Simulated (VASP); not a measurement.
# Li (Im-3m) in VASP: single point with HSE06

Aim: the single point of Li with HSE06.

Program: VASP 6.6.1. These are calculated values, not measurements. Logs are shortened: lines on timing, memory, paths and dates and some standing lists are left out, and cuts for length are marked.

### 1 The cell of the first run

It takes space group Im-3m (No. 229, cubic). Conventional cell: a = 3.432 Å, b = 3.432 Å, c = 3.432 Å, α = 90.00°, β = 90.00°, γ = 90.00°. Li (site symmetry m-3m) has 14 Li at 2.97 to 3.43 Å within 3.9 Å.

### 2 Single point, HSE06

POSCAR reads:

```
Li
1.0
   -1.7161670000      1.7161670000      1.7161670000
    1.7161670000     -1.7161670000      1.7161670000
    1.7161670000      1.7161670000     -1.7161670000
Li
1
Direct
    0.0000000000      0.0000000000      0.0000000000
```

INCAR.step1 reads:

```
PREC = Accurate
ENCUT = 520
EDIFF = 1E-5
ISMEAR = -1
SIGMA = 0.05
LREAL = F
LASPH = T
NELM = 80
ALGO = Normal
ISIF = 2
LWAVE = T
LCHARG = F
NBANDS = 8
GGA = PE
```

INCAR.step2 reads:

```
PREC = Accurate
ENCUT = 520
EDIFF = 1E-7
ISMEAR = -1
SIGMA = 0.05
LREAL = F
LASPH = T
NELM = 80
ALGO = Normal
ISIF = 2
LWAVE = F
LCHARG = F
GGA = PE
LHFCALC = T
HFSCREEN = 0.2079
PRECFOCK = Normal
NBANDS = 8
ISTART = 1
```

KPOINTS reads:

```
Automatic mesh
0
Gamma
  12 12 12
```

Potentials or basis: VASP PAW PBE potentials, release 64 (Li_sv).

Started as:

```console
cat potpaw_PBE.64/Li_sv/POTCAR > POTCAR
cp INCAR.step1 INCAR
mpirun -np 1 vasp_std > vasp.out
cp INCAR.step2 INCAR
mpirun -np 1 vasp_std > vasp.out
```

OUTCAR:

```text
PREC = Accurate
   ENCUT = 520
   EDIFF = 1E-7
   ISMEAR = -1
   LREAL = F
   LASPH = T
   NELM = 80
   ISIF = 2
   GGA = PE
   LHFCALC = T
   HFSCREEN = 0.2079
   PRECFOCK = Normal
   ISTART = 1

 ion  position               nearest neighbor table
   1  0.000  0.000  0.000-

  LATTYP: Found a body centered cubic cell.
 ALAT       =     3.4323340000

  Lattice vectors:

 A1 = (  -1.7161670000,   1.7161670000,   1.7161670000)
 A2 = (   1.7161670000,  -1.7161670000,   1.7161670000)
 A3 = (   1.7161670000,   1.7161670000,  -1.7161670000)

Analysis of symmetry for initial positions (statically):
=====================================================================
 Subroutine PRICEL returns:
 Original cell was already a primitive cell.

 Routine SETGRP: Setting up the symmetry group for a
 body centered cubic supercell.

 Subroutine GETGRP returns: Found 48 space group operations
 (whereof 48 operations were pure point group operations)
 out of a pool of 48 trial point group operations.

The static configuration has the point symmetry O_h .

Analysis of symmetry for dynamics (positions and initial velocities):
=====================================================================
 Subroutine PRICEL returns:
 Original cell was already a primitive cell.

 Routine SETGRP: Setting up the symmetry group for a
 body centered cubic supercell.

 Subroutine GETGRP returns: Found 48 space group operations
 (whereof 48 operations were pure point group operations)
 out of a pool of 48 trial point group operations.

The dynamic configuration has the point symmetry O_h .

 Subroutine INISYM returns: Found 48 space group operations
 (whereof 48 operations are pure point group operations),
 and found     1 'primitive' translations

----------------------------------------------------------------------------------------

                                     Primitive cell

  volume of cell :      20.2180

  direct lattice vectors                    reciprocal lattice vectors
    -1.716167000  1.716167000  1.716167000     0.000000000  0.291346938  0.291346938
     1.716167000 -1.716167000  1.716167000     0.291346938  0.000000000  0.291346938
     1.716167000  1.716167000 -1.716167000     0.291346938  0.291346938  0.000000000

  length of vectors
     2.972488438  2.972488438  2.972488438     0.412026791  0.412026791  0.412026791

  position of ions in fractional coordinates (direct lattice)
     0.000000000  0.000000000  0.000000000

  ion indices of the primitive-cell ions
   primitive index   ion index
                 1           1

----------------------------------------------------------------------------------------

 KPOINTS: Automatic mesh

Automatic generation of k-mesh.
 Grid dimensions read from file:
 generate k-points for:   12   12   12

 Generating k-lattice:

  Cartesian coordinates                     Fractional coordinates (reciprocal lattice)
     0.000000000  0.024278911  0.024278911     0.083333333  0.000000000  0.000000000
     0.024278911  0.000000000  0.024278911     0.000000000  0.083333333  0.000000000
     0.024278911  0.024278911  0.000000000     0.000000000  0.000000000  0.083333333

  Length of vectors
     0.034335566  0.034335566  0.034335566

  Shift w.r.t. Gamma in fractional coordinates (k-lattice)
     0.000000000  0.000000000  0.000000000

 Subroutine IBZKPT returns following result:
 ===========================================

 Found     72 irreducible k-points:

 Following reciprocal coordinates:
            Coordinates               Weight
  0.000000  0.000000  0.000000      1.000000
  0.083333  0.000000  0.000000     12.000000
  0.166667  0.000000  0.000000     12.000000
  0.250000  0.000000  0.000000     12.000000
  0.333333  0.000000  0.000000     12.000000
  0.416667  0.000000  0.000000     12.000000
[... 16 lines left out ...]
  0.333333  0.083333  0.083333     24.000000
  0.416667  0.083333  0.083333     12.000000
 [... further k-points ...]
   k-points           NKPTS =     72   k-points in BZ     NKDIM =   1728   number of bands    NBANDS=      8
   number of dos      NEDOS =    301   number of ions     NIONS =      1
   total plane-waves  NPLWV =  13824
   dimension x,y,z NGX =    24 NGY =   24 NGZ =   24
   dimension x,y,z NGXF=    48 NGYF=   48 NGZF=   48
   ions per type =               1
   NGX,Y,Z   is equivalent  to a cutoff of  13.42, 13.42, 13.42 a.u.
   NGXF,Y,Z  is equivalent  to a cutoff of  26.85, 26.85, 26.85 a.u.
 SYSTEM =  unknown system
   PREC   = accura    normal or accurate (medium, high low for compatibility)
   ISTART =      1    job   : 0-new  1-cont  2-samecut
   ICHARG =      0    charge: 1-file 2-atom 10-const
   ISPIN  =      1    spin polarized calculation?
   LNONCOLLINEAR =      F non collinear calculations
   LSORBIT =      F    spin-orbit coupling
   LASPH  =      T    aspherical Exc in radial PAW
   ENCUT  =  520.0 eV  38.22 Ry    6.18 a.u.   5.53  5.53  5.53*2*pi/ulx,y,z
   NELM   =     80;   NELMIN=  2; NELMDL=  0     # of ELM steps
   EDIFF  = 0.1E-06   stopping-criterion for ELM
   LREAL  =      F    real-space projection
   EDIFFG = 0.1E-05   stopping-criterion for IOM
   NSW    =      0    number of steps for IOM
   IBRION =     -1    ionic relax: 0-MD 1-quasi-New 2-CG
   NFREE  =      0    steps in history (QN), initial steepest desc. (CG)
   ISIF   =      2    stress and relaxation
   ISYM   =      3    0-nonsym 1-usesym 2-fastsym
   POTIM  = 0.5000    time-step for ionic-motion
   TEBEG  =    0.0;   TEEND  =   0.0 temperature during run
   PSTRESS=    0.0 pullay stress
   NELECT =       3.0000    total number of electrons
   NUPDOWN=      -1.0000    fix difference up-down
   EMIN   =  10.00;   EMAX   =-10.00  energy-range for DOS
   EFERMI =   0.00;   METHOD = LEGACY
   ISMEAR =    -1;   SIGMA  =   0.05  broadening in eV -4-tet -1-fermi 0-gaus
   EFERMI_NEDOS =   21; number of points for ismear=-14 and -15
   IALGO  =     38    algorithm
   IMIX   =      1    mixing-type and parameters
     AMIX     =   0.40;   BMIX     =  1.00
     AMIX_MAG =   1.60;   BMIX_MAG =  1.00
  volume/ion in A,a.u.               =      20.22       136.44
  Fermi-wavevector in a.u.,A,eV,Ry     =   0.866700  1.637826 10.220285  0.751170
  Thomas-Fermi vector in A             =   1.985128
   LORBIT       =      0    0 simple, 1 ext, 2 COOP (PROOUT), +10 PAW based schemes
   GGA     = PE    functional components
   LHFCALC =     T    Hartree Fock is set to
   PRECFOCK=normal    Normal, Fast or Accurate (Low or Medium for compatibility)
   ENCUT4O =  -1.0   cutoff for four orbital integrals eV
   NKREDX  =     1    reduce k-point grid by
   NKREDY  =     1    reduce k-point grid by
   NKREDZ  =     1    reduce k-point grid by
   AEXX    =    0.2500 exact exchange contribution
   HFSCREEN=    0.2079 screening length (either q_TF or 0.3 A-1)
   HFSCREENC=   0.2079 screening length for correlation (either q_TF or 0.3 A-1)
   ENCUTFOCK=  -1.0 apply spherical cutoff to Coloumb kernel
   IVDW    =     0    specifies the selected vdW correction
   LEPSILON=     F    determine dielectric tensor
   LRPA    =     F    only Hartree local field effects (RPA)
 non-spin polarized calculation
  energy-cutoff  :      520.00
  volume of cell :       20.22
 maximum number of plane-waves:       567
 NGX is ok and might be reduce to    24

 number of electron       3.0000001 magnetization

 Free energy of the ion-electron system (eV)
  ---------------------------------------------------
  ext. energy  EPLUGINS =         0.00000000
  ---------------------------------------------------
  free energy    TOTEN  =        -1.97082377 eV

  energy without entropy =       -1.96573829  energy(sigma->0) =       -1.96828103

 E-fermi :   0.6630     XC(G=0):  -5.9545

 val. band max:        0.6227082894   @ k =   0.2500   0.2500   0.0000
 cond. band min:       0.6846560208   @ k =  -0.3333   0.4167   0.1667
 fundamental gap:      0.0619477314
 Fermi energy:         0.6630383097

 k-point     1 :       0.0000    0.0000    0.0000
  band No.  band energies     occupation
      1     -49.5546      2.00000
      2      -3.7235      2.00000
      3      16.1315      0.00000
      4      16.1315      0.00000
      5      16.1316      0.00000
      6      20.8001      0.00000
      7      20.8001      0.00000
      8      20.8001      0.00000

 k-point     2 :       0.0833    0.0000    0.0000
  band No.  band energies     occupation
      1     -49.5532      2.00000
      2      -3.5604      2.00000
      3      15.1892      0.00000
      4      15.4843      0.00000
      5      15.8906      0.00000
      6      19.1993      0.00000
      7      19.3868      0.00000
      8      20.8486      0.00000

 k-point     3 :       0.1667    0.0000    0.0000
  band No.  band energies     occupation
      1     -49.5494      2.00000
      2      -3.0698      2.00000
      3      12.7484      0.00000
      4      14.3151      0.00000
      5      15.2527      0.00000
      6      17.8221      0.00000
      7      18.3289      0.00000
      8      20.6404      0.00000

 k-point     4 :       0.2500    0.0000    0.0000
  band No.  band energies     occupation
      1     -49.5440      2.00000
      2      -2.2511      2.00000
      3       9.9974      0.00000
      4      13.2471      0.00000
      5      14.4834      0.00000
      6      16.5823      0.00000
      7      18.1670      0.00000
      8      21.1300      0.00000

 k-point     5 :       0.3333    0.0000    0.0000
  band No.  band energies     occupation
      1     -49.5388      2.00000
      2      -1.1270      2.00000
      3       7.4458      0.00000
      4      12.4428      0.00000
      5      13.8253      0.00000
      6      15.6916      0.00000
      7      18.2917      0.00000
      8      22.0974      0.00000

 k-point     6 :       0.4167    0.0000    0.0000
  band No.  band energies     occupation
      1     -49.5351      2.00000
      2       0.1800      1.99987
      3       5.2974      0.00000
      4      11.9497      0.00000
      5      13.3992      0.00000
      6      15.1558      0.00000
      7      18.5029      0.00000
      8      23.3263      0.00000

 k-point     7 :       0.5000    0.0000    0.0000
  band No.  band energies     occupation
      1     -49.5338      2.00000
      2       1.0041      0.00218
      3       4.1989      0.00000
      4      11.7838      0.00000
      5      13.2528      0.00000
      6      14.9770      0.00000
      7      18.6054      0.00000
      8      24.1180      0.00000
[... 133 lines left out ...]
 k-point    20 :       0.0833    0.0833    0.0833
  band No.  band energies     occupation
      1     -49.5470      2.00000
      2      -2.7425      2.00000
      3      12.7889      0.00000
      4      12.7889      0.00000
      5      13.1620      0.00000
      6      18.9648      0.00000
      7      18.9648      0.00000
      8      22.3559      0.00000

 k-point    21 :       0.1667    0.0833    0.0833
  band No.  band energies     occupation
      1     -49.5423      2.00000
      2      -1.9231      2.00000
      3      10.0916      0.00000
      4      11.6851      0.00000
      5      12.2856      0.00000
      6      19.1479      0.00000
      7      19.3798      0.00000
      8      22.2548      0.00000

 k-point    22 :       0.2500    0.0833    0.0833
  band No.  band energies     occupation
      1     -49.5378      2.00000
      2      -0.7961      2.00000
      3       7.5546      0.00000
      4      10.8590      0.00000
      5      11.6472      0.00000
      6      18.9394      0.00000
      7      19.6634      0.00000
      8      22.7729      0.00000

 k-point    23 :       0.3333    0.0833    0.0833
  band No.  band energies     occupation
      1     -49.5346      2.00000
      2       0.5291      1.87152
      3       5.3960      0.00000
      4      10.3533      0.00000
      5      11.2532      0.00000
      6      18.6540      0.00000
      7      19.9198      0.00000
      8      23.8555      0.00000

 k-point    24 :       0.4167    0.0833    0.0833
  band No.  band energies     occupation
      1     -49.5334      2.00000
      2       1.3983      0.00000
      3       4.2543      0.00000
      4      10.1833      0.00000
      5      11.1201      0.00000
      6      18.5388      0.00000
      7      20.0374      0.00000
      8      24.6236      0.00000

 [... further k-points ...]

------------------------ aborting loop because EDIFF is reached ----------------------------------------

  FORCE on cell =-STRESS in cart. coord.  units (eV):
  Direction    XX          YY          ZZ          XY          YZ          ZX
  --------------------------------------------------------------------------------------
  -------------------------------------------------------------------------------------
  Total        0.0390714      0.0390714      0.0390714     -0.0000000     -0.0000000      0.0000000
  in kB        3.0962106      3.0962106      3.0962106     -0.0000000     -0.0000000      0.0000000
  external PRESSURE =       3.0962106 kB  Pullay stress =       0.0000000 kB

 VOLUME and BASIS-vectors are now :
 -----------------------------------------------------------------------------
  energy-cutoff  :      520.00
  volume of cell :       20.22
      direct lattice vectors                 reciprocal lattice vectors
    -1.716167000  1.716167000  1.716167000     0.000000000  0.291346938  0.291346938
     1.716167000 -1.716167000  1.716167000     0.291346938  0.000000000  0.291346938
     1.716167000  1.716167000 -1.716167000     0.291346938  0.291346938  0.000000000

 POSITION                                       TOTAL-FORCE (eV/Angst)
 -----------------------------------------------------------------------------------
      0.00000      0.00000      0.00000         0.000000      0.000000      0.000000
 -----------------------------------------------------------------------------------
    total drift:                                0.000000      0.000000     -0.000000

  FREE ENERGIE OF THE ION-ELECTRON SYSTEM (eV)
  ---------------------------------------------------
  free  energy   TOTEN  =        -1.9708237677 eV

  energy  without entropy=       -1.9657382892  energy(sigma->0) =       -1.96828103
```

Run time: 60 min. Hardware: 1 thread of AMD EPYC 9755, shared host; peak memory 0.26 GiB.

Results:

```yaml
Free_energy: -1.9708 eV
Band_gap_on_the_k_mesh: zero (an odd number of electrons rules out a gap without spin polarisation)
```

Caveat: the cutoff is under 1.25 times the usual one of these potentials, so pressure, stress and relaxed cells hold a basis-set (Pulay) error; the PAW data sets were made with another functional, which shifts forces and pressure a little.

The gap in the log of VASP goes by the Fermi energy; the results here count the filled bands.